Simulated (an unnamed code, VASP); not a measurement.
# One calculation of CaO, two programs

POSCAR

```
CaO
1.0
    0.0000000000      2.3975501188      2.3975501188
    2.3443245062      0.0000000000      2.3975501188
    2.3443245062      2.3975501188      0.0000000000
Ca O
1 1
Direct
    0.0000000000      0.0000000000      0.0000000000
    0.5000000000      0.5000000000      0.5000000000
```

File INCAR.step1:

```
PREC = Accurate ; ENCUT = 520
EDIFF = 1E-5 ; ISMEAR = 0
SIGMA = 0.01 ; LREAL = False
LASPH = True ; NELM = 80
ALGO = Normal ; ISIF = 2
LWAVE = True ; LCHARG = False
NBANDS = 15 ; GGA = PE
```

The input INCAR.step2:

```
PREC = Accurate ; ENCUT = 520
EDIFF = 1E-6 ; ISMEAR = 0
SIGMA = 0.01 ; LREAL = False
LASPH = True ; NELM = 80
ALGO = Normal ; ISIF = 2
LWAVE = False ; LCHARG = False
GGA = PE ; LHFCALC = True
HFSCREEN = 0.2079 ; PRECFOCK = Normal
NBANDS = 15 ; ISTART = 1
```

KPOINTS

```
Automatic mesh
0
Gamma
  6 6 6
```

Input for the unnamed code:

```yaml
crystal:
  lattice:
    - [0.0, 2.3975501188, 2.3975501188]
    - [2.3443245062, 0.0, 2.3975501188]
    - [2.3443245062, 2.3975501188, 0.0]
  atoms:
    - { symbol: Ca, position: [0.0, 0.0, 0.0] }
    - { symbol: O, position: [0.5, 0.5, 0.5] }
kpoints:
  mp_grid: { grid: [6, 6, 6] }
  band_path:
    path:
      - [0.0, 0.0, 0.0]
      - [0.5, 0.0, 0.5]
      - [0.625, 0.25, 0.625]
      - [0.375, 0.375, 0.75]
      - [0.5, 0.5, 0.5]
      - [0.5, 0.25, 0.75]
      - [0.0, 0.5, 0.5]
    npoints: 1
hamiltonian:
  xc: hse06
scf:
  occupations: { method: fixed }
  n_extra_bands: 4
output:
  forces: true
  stress: true
  eigenvalues: true
  write_density: true
  write_potential: true
  elf: true
  volumetric_format: npy
```

Change from the starting cell: uniaxial_x strain -2.2%.

Alike in both runs: task single point; functional HSE06; k mesh 6 × 6 × 6; no spin polarisation.

```csv
,VASP,unnamed code
version,VASP 6.6.1,unnamed code
potentials or method,"VASP PAW PBE potentials, release 64 (Ca_sv, O)","plane waves, PAW"
plane-wave cutoff (eV),520,420
occupations,"gaussian, width 0.01 eV",fixed
valence electrons in the cell,16,16
```

The unnamed code gave:

* gap on the k mesh at the Fermi level (eV): 5.23
* pressure (GPa): 3.1
* traceless stress, the component that is largest in VASP (GPa): 2.84

Estimate VASP's values.

gap on the k mesh at the Fermi level (eV): 5.21; pressure (GPa): 3.9; traceless stress, the component that is largest in VASP (GPa): 2.98.

The unnamed code's warnings: stress exchange threshold loose, stress scf threshold loose.

Cost of the runs:

- unnamed code: 15 s of wall time on 4 threads (processor not recorded), started by `dft run input.yaml --threads 4 --pin off --max-ram 3686MiB --backend cpu --events-out ev --progress --plain --runs-dir out`.

Each run was timed once on a shared host, so it is rough. A time includes anything else that the run computed. The unnamed code was a development build. These times show the scale of the cost.
